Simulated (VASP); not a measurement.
# Al2Ru (P1) in VASP: further runs

Al2Ru is run at these levels: r2SCAN; tasks: single point.

Everything below comes from runs of VASP 6.6.1. Logs are shortened: lines on timing, memory, paths and dates and some standing lists are left out, and cuts for length are marked.

**1. The cell of the first run**

The typed cell holds 3 atoms: a = 4.813 Å, b = 4.757 Å, c = 4.767 Å, α = 141.91°, β = 141.93°, γ = 55.21°.

**2. Single point, r2SCAN**

The input, POSCAR:

```
Al2Ru
1.0
   -1.5807629707      1.5969807111      4.2558240651
    1.5463810982     -1.5467208207      4.2245396220
    1.5614469953      1.5274048453     -4.2372475064
Al Ru
2 1
Direct
    0.6367552543      0.6869735162      0.0161113137
    0.3120922035      0.3647170365      0.0264437770
    0.0003896391     -0.0061878737      0.0201273540
```

The input, INCAR.step1:

```
SYSTEM = Al2Ru
PREC     = Accurate       ! precision mode
ENCUT    = 520            ! plane-wave cutoff, eV
ISMEAR   = 0              ! smearing method
SIGMA    = 0.1            ! smearing width, eV
LREAL    = .False.        ! projectors in reciprocal space
LASPH    = .True.         ! aspherical terms in the spheres
NELM     = 100            ! most SCF steps
NBANDS   = 17             ! bands
GGA      = PE             ! functional
ALGO     = Normal         ! electronic algorithm
EDIFF    = 1E-4           ! SCF threshold, eV
LWAVE    = .True.         ! write WAVECAR
LCHARG   = .False.        ! write CHGCAR
```

The input, INCAR.step2:

```
SYSTEM = Al2Ru
PREC     = Accurate       ! precision mode
ENCUT    = 520            ! plane-wave cutoff, eV
EDIFF    = 1E-6           ! SCF threshold, eV
ISMEAR   = 0              ! smearing method
SIGMA    = 0.1            ! smearing width, eV
LREAL    = .False.        ! projectors in reciprocal space
LASPH    = .True.         ! aspherical terms in the spheres
NELM     = 100            ! most SCF steps
ALGO     = Normal         ! electronic algorithm
ISIF     = 2              ! what is computed and relaxed
LWAVE    = .False.        ! write WAVECAR
LCHARG   = .True.         ! write CHGCAR
METAGGA  = R2SCAN         ! meta-GGA
LMIXTAU  = .True.       
LELF     = .True.         ! ELF
LVHAR    = .True.       
NBANDS   = 17             ! bands
ISTART   = 1
```

The input, KPOINTS:

```
regular mesh
0
Gamma
  1 1 1
  0 0 0
```

Potentials or basis: VASP PAW PBE potentials, release 64 (Al, Ru_pv).

Command:

```console
$ cat potpaw_PBE.64/Al/POTCAR potpaw_PBE.64/Ru_pv/POTCAR > POTCAR
$ cp INCAR.step1 INCAR
$ mpirun -np 1 vasp_gam > vasp.out
$ cp INCAR.step2 INCAR
$ mpirun -np 1 vasp_gam > vasp.out
```

OUTCAR:

```text
SYSTEM = Al2Ru
   PREC = Accurate
   ENCUT = 520
   EDIFF = 1E-6
   ISMEAR = 0
   LREAL = .False.
   LASPH = .True.
   NELM = 100
   ISIF = 2
   METAGGA = R2SCAN
   ISTART = 1

 ion  position               nearest neighbor table
   1  0.637  0.687  0.016-   3 2.54   3 2.60   2 2.61   3 2.61   2 2.64   2 2.65   2 2.66   3 2.72
                             2 2.79   3 2.83
   2  0.312  0.365  0.026-   3 2.48   3 2.58   3 2.60   1 2.61   1 2.64   1 2.65   1 2.66   3 2.74
                             1 2.79   3 2.87
   3  0.000  0.994  0.020-   2 2.48   1 2.54   2 2.58   2 2.60   1 2.60   1 2.61   1 2.72   2 2.74
                             1 2.83   2 2.87

  LATTYP: Found a triclinic cell.
 ALAT       =     3.1245004882
 B/A-ratio  =     1.4016778738
 C/A-ratio  =     1.5225279593
 COS(alpha) =     0.0000895917
 COS(beta)  =     0.3218545664
 COS(gamma) =     0.7046161261

  Lattice vectors:

 A1 = (  -0.0193159754,   3.1243855564,   0.0185765587)
 A2 = (   3.0885121181,   3.1050695810,   0.0058686743)
 A3 = (  -1.5463810982,   1.5467208207,  -4.2245396220)

Analysis of symmetry for initial positions (statically):
=====================================================================
 Subroutine PRICEL returns:
 Original cell was already a primitive cell.

 Routine SETGRP: Setting up the symmetry group for a
 triclinic supercell.

 Subroutine GETGRP returns: Found  1 space group operations
 (whereof  1 operations were pure point group operations)
 out of a pool of  2 trial point group operations.

The static configuration has the point symmetry C_1 .

Analysis of symmetry for dynamics (positions and initial velocities):
=====================================================================
 Subroutine PRICEL returns:
 Original cell was already a primitive cell.

 Routine SETGRP: Setting up the symmetry group for a
 triclinic supercell.

 Subroutine GETGRP returns: Found  1 space group operations
 (whereof  1 operations were pure point group operations)
 out of a pool of  2 trial point group operations.

The dynamic configuration has the point symmetry C_1 .

 Subroutine INISYM returns: Found  1 space group operations
 (whereof  1 operations are pure point group operations),
 and found     1 'primitive' translations

----------------------------------------------------------------------------------------

                                     Primitive cell

  volume of cell :      41.1687

  direct lattice vectors                    reciprocal lattice vectors
    -1.580762971  1.596980711  4.255824065     0.002459555  0.319388222  0.116036550
     1.546381098 -1.546720821  4.224539622     0.322263580  0.001283506  0.119218415
     1.561446995  1.527404845 -4.237247506     0.323767420  0.322068112 -0.000596127

  length of vectors
     4.812608174  4.757139352  4.767111149     0.339822552  0.343610961  0.456676654

  position of ions in fractional coordinates (direct lattice)
     0.636755254  0.686973516  0.016111314
     0.312092204  0.364717036  0.026443777
     0.000389639  0.993812126  0.020127354

  ion indices of the primitive-cell ions
   primitive index   ion index
                 1           1
                 2           2
                 3           3

----------------------------------------------------------------------------------------

 KPOINTS: regular mesh

Automatic generation of k-mesh.
 Grid dimensions read from file:
 generate k-points for:    1    1    1

 Generating k-lattice:

  Cartesian coordinates                     Fractional coordinates (reciprocal lattice)
     0.002459555  0.319388222  0.116036550     1.000000000  0.000000000 -0.000000000
     0.322263580  0.001283506  0.119218415     0.000000000  1.000000000  0.000000000
     0.323767420  0.322068112 -0.000596127    -0.000000000  0.000000000  1.000000000

  Length of vectors
     0.339822552  0.343610961  0.456676654

  Shift w.r.t. Gamma in fractional coordinates (k-lattice)
     0.000000000  0.000000000  0.000000000

 Subroutine IBZKPT returns following result:
 ===========================================

 Found      1 irreducible k-points:

 Following reciprocal coordinates:
            Coordinates               Weight
  0.000000  0.000000  0.000000      1.000000
   k-points           NKPTS =      1   k-points in BZ     NKDIM =      1   number of bands    NBANDS=     17
   number of dos      NEDOS =    301   number of ions     NIONS =      3
   total plane-waves  NPLWV =  46656
   dimension x,y,z NGX =    36 NGY =   36 NGZ =   36
   dimension x,y,z NGXF=    72 NGYF=   72 NGZF=   72
   ions per type =               2   1
   NGX,Y,Z   is equivalent  to a cutoff of  12.44, 12.58, 12.55 a.u.
   NGXF,Y,Z  is equivalent  to a cutoff of  24.87, 25.16, 25.11 a.u.
 SYSTEM =  Al2Ru
   PREC   = accura    normal or accurate (medium, high low for compatibility)
   ISTART =      1    job   : 0-new  1-cont  2-samecut
   ICHARG =      0    charge: 1-file 2-atom 10-const
   ISPIN  =      1    spin polarized calculation?
   LNONCOLLINEAR =      F non collinear calculations
   LSORBIT =      F    spin-orbit coupling
   LASPH  =      T    aspherical Exc in radial PAW
   ENCUT  =  520.0 eV  38.22 Ry    6.18 a.u.   8.95  8.85  8.86*2*pi/ulx,y,z
   NELM   =    100;   NELMIN=  2; NELMDL=  0     # of ELM steps
   EDIFF  = 0.1E-05   stopping-criterion for ELM
   LREAL  =      F    real-space projection
   EDIFFG = 0.1E-04   stopping-criterion for IOM
   NSW    =      0    number of steps for IOM
   IBRION =     -1    ionic relax: 0-MD 1-quasi-New 2-CG
   NFREE  =      0    steps in history (QN), initial steepest desc. (CG)
   ISIF   =      2    stress and relaxation
   ISYM   =      2    0-nonsym 1-usesym 2-fastsym
   POTIM  = 0.5000    time-step for ionic-motion
   TEBEG  =    0.0;   TEEND  =   0.0 temperature during run
   PSTRESS=    0.0 pullay stress
   NELECT =      20.0000    total number of electrons
   NUPDOWN=      -1.0000    fix difference up-down
   EMIN   =  10.00;   EMAX   =-10.00  energy-range for DOS
   EFERMI =   0.00;   METHOD = LEGACY
   ISMEAR =     0;   SIGMA  =   0.10  broadening in eV -4-tet -1-fermi 0-gaus
   EFERMI_NEDOS =   21; number of points for ismear=-14 and -15
   IALGO  =     38    algorithm
   IMIX   =      4    mixing-type and parameters
     AMIX     =   0.40;   BMIX     =  1.00
     AMIX_MAG =   1.60;   BMIX_MAG =  1.00
  volume/ion in A,a.u.               =      13.72        92.61
  Fermi-wavevector in a.u.,A,eV,Ry     =   1.286952  2.431987 22.534602  1.656246
  Thomas-Fermi vector in A             =   2.418996
   LORBIT       =      0    0 simple, 1 ext, 2 COOP (PROOUT), +10 PAW based schemes
   METAGGA = R2SCAN    functional components
   LHFCALC =     F    Hartree Fock is set to
   AEXX    =    0.0000 exact exchange contribution
   IVDW    =     0    specifies the selected vdW correction
   LEPSILON=     F    determine dielectric tensor
   LRPA    =     F    only Hartree local field effects (RPA)
 non-spin polarized calculation
 Gauss-broadening in eV      SIGMA  =   0.10
  energy-cutoff  :      520.00
  volume of cell :       41.17
 maximum number of plane-waves:       545
 NGX is ok and might be reduce to    36
   NGX = 17   NGY = 17   NGZ = 17

 number of electron      20.0000000 magnetization

 Free energy of the ion-electron system (eV)
  ---------------------------------------------------
  ext. energy  EPLUGINS =         0.00000000
  ---------------------------------------------------
  free energy    TOTEN  =       -39.39552628 eV

  energy without entropy =      -39.39552628  energy(sigma->0) =      -39.39552628

 E-fermi :  12.5941     XC(G=0): -12.6680

 val. band max:       12.0282749108   @ k =   0.0000   0.0000   0.0000
 cond. band min:      13.7800875429   @ k =   0.0000   0.0000   0.0000
 fundamental gap:      1.7518126321
 Fermi energy:        12.5940732846

 k-point     1 :       0.0000    0.0000    0.0000
  band No.  band energies     occupation
      1     -32.0726      2.00000
      2     -30.7005      2.00000
      3     -30.6466      2.00000
      4      -1.3854      2.00000
      5       5.8751      2.00000
      6       8.1631      2.00000
[... 9 lines left out ...]
     16      18.0506      0.00000
     17      18.1641      0.00000

------------------------ aborting loop because EDIFF is reached ----------------------------------------

  FORCE on cell =-STRESS in cart. coord.  units (eV):
  Direction    XX          YY          ZZ          XY          YZ          ZX
  --------------------------------------------------------------------------------------
  -------------------------------------------------------------------------------------
  Total       -0.8294195     -0.9327598      8.1841343     -0.2314683     -0.6884222      0.3028514
  in kB      -32.2788310    -36.3005636    318.5050334     -9.0081401    -26.7915867     11.7861812
  external PRESSURE =      83.3085463 kB  Pullay stress =       0.0000000 kB

 VOLUME and BASIS-vectors are now :
 -----------------------------------------------------------------------------
  energy-cutoff  :      520.00
  volume of cell :       41.17
      direct lattice vectors                 reciprocal lattice vectors
    -1.580762971  1.596980711  4.255824065     0.002459555  0.319388222  0.116036550
     1.546381098 -1.546720821  4.224539622     0.322263580  0.001283506  0.119218415
     1.561446995  1.527404845 -4.237247506     0.323767420  0.322068112 -0.000596127

 POSITION                                       TOTAL-FORCE (eV/Angst)
 -----------------------------------------------------------------------------------
      0.08092     -0.02106      5.54380        -0.119984      0.367971     -3.912323
      0.11194     -0.02532      2.75692        -0.292249      0.032366      4.016050
      1.56762     -1.50579      4.11477         0.412233     -0.400336     -0.103727
 -----------------------------------------------------------------------------------
    total drift:                                0.000003      0.000140     -0.001177

  FREE ENERGIE OF THE ION-ELECTRON SYSTEM (eV)
  ---------------------------------------------------
  free  energy   TOTEN  =       -39.3955262763 eV

  energy  without entropy=      -39.3955262763  energy(sigma->0) =      -39.39552628
```

Wall time 17 s (1 thread of Intel Xeon Platinum 8375C at 2.90GHz (Ice Lake), shared host); peak memory 0.2 GiB.

What came out:

| Property | Result |
| --- | --- |
| Free energy | -39.3955 eV |
| Pressure | 8.3 GPa |
| Largest force | 4.027 eV/Å |
| Band gap on the k mesh | 1.75 eV |

Forces in eV/Å, atoms in the order of the input:
```
Al  -0.120  0.368 -3.912
Al  -0.292  0.032  4.016
Ru   0.412 -0.400 -0.104
```

Stress tensor (GPa, compression positive):
```
-3.23 -0.90  1.18
-0.90 -3.63 -2.68
 1.18 -2.68 31.85
```

Caveat: the k points lie up to 2.87 Å⁻¹ apart; the PAW data sets were made with another functional, which shifts forces and pressure a little.

**3. Single point, r2SCAN**

POSCAR is that of step 2.

The input, INCAR.step1:

```
PREC = Accurate
ENCUT = 520
ISMEAR = 0
SIGMA = 0.1
LREAL = False
LASPH = True
NELM = 100
NBANDS = 17
GGA = PE
ALGO = Normal
EDIFF = 1E-4
LWAVE = True
LCHARG = False
```

The input, INCAR.step2:

```
PREC = Accurate
ENCUT = 520
EDIFF = 1E-6
ISMEAR = 0
SIGMA = 0.1
LREAL = False
LASPH = True
NELM = 100
ALGO = Normal
ISIF = 2
LWAVE = False
LCHARG = True
METAGGA = R2SCAN
LMIXTAU = True
LELF = True
LVHAR = True
NBANDS = 17
ISTART = 1
```

The input, KPOINTS:

```
regular mesh
0
Gamma
  2 2 4
```

Potentials or basis: VASP PAW PBE potentials, release 64 (Al, Ru_pv).

Command:

```console
$ cat potpaw_PBE.64/Al/POTCAR potpaw_PBE.64/Ru_pv/POTCAR > POTCAR
$ cp INCAR.step1 INCAR
$ mpirun -np 1 vasp_std > vasp.out
$ cp INCAR.step2 INCAR
$ mpirun -np 1 vasp_std > vasp.out
```

It took 41 s on 1 thread of Intel Xeon Platinum 8375C at 2.90GHz (Ice Lake), shared host; peak memory 0.2 GiB.

Results (log left out):

```yaml
Free_energy: -41.0023 eV
Pressure: -0.1 GPa
Largest_force: 1.162 eV/Å
Band_gap_on_the_k_mesh: 0.34 eV, indirect (least direct gap 0.49 eV)
```

Forces on the atoms (eV/Å):
```
Al  -0.258  0.463 -1.034
Al  -0.535  0.298  0.790
Ru   0.793 -0.761  0.244
```

Stress tensor (GPa, compression positive):
```
 3.83  0.31  1.63
 0.31  2.71 -2.59
 1.63 -2.59 -6.84
```

Levels at points of the mesh, in eV from the valence-band top:
| k point | band 6 | band 7 | band 8 | band 9 | band 10 | band 11 | band 12 | band 13 | band 14 | band 15 |
| --- | --- | --- | --- | --- | --- | --- | --- | --- | --- | --- |
| (0.00, 0.00, 0.00) | -3.76 | -2.19 | -2.13 | -1.96 | -1.00 | 2.51 | 4.69 | 6.39 | 6.53 | 6.90 |
| (0.50, 0.00, 0.00) | -4.64 | -3.12 | -2.76 | -2.44 | -1.52 | 0.73 | 3.34 | 5.43 | 7.44 | 8.94 |
| (0.00, 0.50, 0.00) | -4.66 | -3.07 | -2.83 | -2.51 | -1.55 | 0.77 | 3.25 | 5.63 | 7.33 | 8.79 |
| (0.50, 0.50, 0.00) | -3.84 | -3.63 | -3.28 | -1.11 | 0.00 | 0.49 | 1.90 | 2.05 | 5.08 | 5.94 |
| (0.00, 0.00, 0.50) | -3.67 | -3.57 | -3.25 | -1.41 | -0.15 | 0.49 | 1.83 | 2.16 | 5.30 | 5.72 |
| (0.50, 0.00, 0.50) | -4.63 | -3.08 | -2.77 | -2.48 | -1.56 | 0.79 | 3.34 | 5.48 | 7.39 | 8.81 |
| (0.00, 0.50, 0.50) | -4.66 | -3.07 | -2.87 | -2.47 | -1.51 | 0.70 | 3.15 | 5.64 | 7.53 | 8.81 |
| (0.50, 0.50, 0.50) | -3.95 | -2.81 | -1.70 | -1.64 | -0.97 | 3.39 | 3.60 | 6.33 | 6.89 | 9.13 |

Caveat: the k points lie up to 1.08 Å⁻¹ apart; the PAW data sets were made with another functional, which shifts forces and pressure a little. A k mesh can miss the band edges.

**4. Single point, r2SCAN**

POSCAR is that of step 3.

The input, INCAR.step1:

```
SYSTEM = Al2Ru
ALGO = Normal ; EDIFF = 1E-4
ENCUT = 520 ; GGA = PE
ISMEAR = 0 ; LASPH = .True.
LCHARG = .False. ; LREAL = .False.
LWAVE = .True. ; NBANDS = 17
NELM = 60 ; PREC = Accurate
SIGMA = 0.1
```

The input, INCAR.step2:

```
SYSTEM = Al2Ru
ALGO = Normal ; EDIFF = 1E-6
ENCUT = 520 ; ISIF = 2
ISMEAR = 0 ; ISTART = 1
LASPH = .True. ; LCHARG = .False.
LMIXTAU = .True. ; LREAL = .False.
LWAVE = .False. ; METAGGA = R2SCAN
NBANDS = 17 ; NELM = 60
PREC = Accurate ; SIGMA = 0.1
```

The input, KPOINTS:

```
k-points
0
Gamma
  4 4 4
  0 0 0
```

Command:

```console
$ cat potpaw_PBE.64/Al/POTCAR potpaw_PBE.64/Ru_pv/POTCAR > POTCAR
$ cp INCAR.step1 INCAR
$ mpirun -np 1 vasp_std > vasp.out
$ cp INCAR.step2 INCAR
$ mpirun -np 1 vasp_std > vasp.out
```

It took 97 s on 1 thread of Intel Xeon Platinum 8375C at 2.90GHz (Ice Lake), shared host; peak memory 0.22 GiB.

The run converged. Its results:

| Item | Value |
| --- | --- |
| Free energy | -40.9969 eV |
| Pressure | 0.0 GPa |
| Largest force | 1.081 eV/Å |
| Band gap on the k mesh | 0.26 eV, indirect (least direct gap 0.64 eV) |

Forces in eV/Å, atoms in the order of the input:
```
Al  -0.244  0.450 -0.869
Al  -0.516  0.279  0.626
Ru   0.761 -0.729  0.243
```

Stress tensor (GPa, compression positive):
```
 2.17  0.80  1.58
 0.80  1.01 -2.56
 1.58 -2.56 -3.19
```

Levels at points of the mesh, in eV from the valence-band top:
| k point | band 8 | band 9 | band 10 | band 11 | band 12 | band 13 |
| --- | --- | --- | --- | --- | --- | --- |
| (0.00, 0.00, 0.00) | -2.18 | -2.04 | -1.02 | 2.46 | 4.54 | 6.28 |
| (0.50, 0.00, 0.00) | -2.89 | -2.52 | -1.54 | 0.72 | 3.27 | 5.28 |
| (0.00, 0.50, 0.00) | -2.94 | -2.59 | -1.57 | 0.76 | 3.19 | 5.48 |
| (0.50, 0.50, 0.00) | -3.35 | -1.24 | -0.15 | 0.49 | 1.84 | 2.01 |
| (0.00, 0.00, 0.50) | -3.31 | -1.54 | -0.29 | 0.49 | 1.76 | 2.12 |
| (0.50, 0.00, 0.50) | -2.88 | -2.56 | -1.58 | 0.78 | 3.28 | 5.32 |
| (0.00, 0.50, 0.50) | -2.97 | -2.54 | -1.53 | 0.69 | 3.08 | 5.49 |
| (0.50, 0.50, 0.50) | -1.73 | -1.66 | -1.00 | 3.26 | 3.46 | 6.21 |

Caveat: the k points lie up to 0.72 Å⁻¹ apart; the PAW data sets were made with another functional, which shifts forces and pressure a little.

**5. Summary**

```tsv
k mesh	gap on the mesh (eV)	pressure (GPa)	largest force (eV/Å)
1 × 1 × 1	1.75	8.3	4.03
2 × 2 × 4	0.34	-0.1	1.16
4 × 4 × 4	0.26	0.0	1.08
```

Alike in all rows: task single point; level r2SCAN; potentials or basis VASP PAW PBE potentials, release 64 (Al, Ru_pv); no spin polarisation; cell as given; cutoff (eV) 520; smearing gaussian 0.1 eV.

Caveats: all runs use coarse meshes; the PAW data sets were made with another functional, which shifts forces and pressure a little.

Absolute energies hang on the potentials; compare differences alone.
